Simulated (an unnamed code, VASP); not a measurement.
Tl: VASP beside the unnamed code

```
CELL_PARAMETERS angstrom
-1.94100 1.94100 1.91189
1.94100 -1.94100 1.91189
1.94100 1.94100 -1.91189
ATOMIC_POSITIONS crystal
Tl 0.00000 0.00000 0.00000
```

Change from the starting cell: strain +0.000 along x and y, -0.015 along z, atoms carried along.

Alike in both runs: task single point; functional PBEsol; k mesh 18 × 18 × 18; occupations gaussian, width 0.15 eV; no spin polarisation.

|  | VASP | unnamed code |
| --- | --- | --- |
| version | VASP 6.6.1 | unnamed code |
| potentials or method | VASP PAW PBE potentials, release 64 (Tl_d) | scalar-relativistic, plane waves, PAW |
| plane-wave cutoff (eV) | 520 | 420 |
| valence electrons in the cell | 13 | 13 |

```csv
,VASP,unnamed code,unnamed code less VASP
gap on the k mesh at the Fermi level (eV),none,none,-
pressure (GPa),-0.4,-0.3,+0.05
"traceless stress, the component that is largest in VASP (GPa)",0.07,0.07,0.000
```

VASP's potentials were made for PBE, not for PBEsol. A gap of «none» marks a metal or a gap that the smearing closes. The functional is the same, so the differences come from potentials, cutoffs and numerics.

Spin-orbit coupling is off throughout.

How long it took:

|  | VASP | unnamed code |
| --- | --- | --- |
| wall time | not given | 8 s |
| run on | 1 core | 1 thread |
| processor | Intel Xeon 6975P-C (Granite Rapids) | Arm Neoverse V1 |
| launch command | `mpirun -np 1 vasp_std > vasp.out` | `dft run input.yaml --threads 1 --pin off --max-ram 2560MiB --backend cpu --events-out ev --progress --plain --runs-dir out` |

Each run was timed once on a shared host, so it is rough. A run may also have computed things that aren't shown. The unnamed code was a development build.
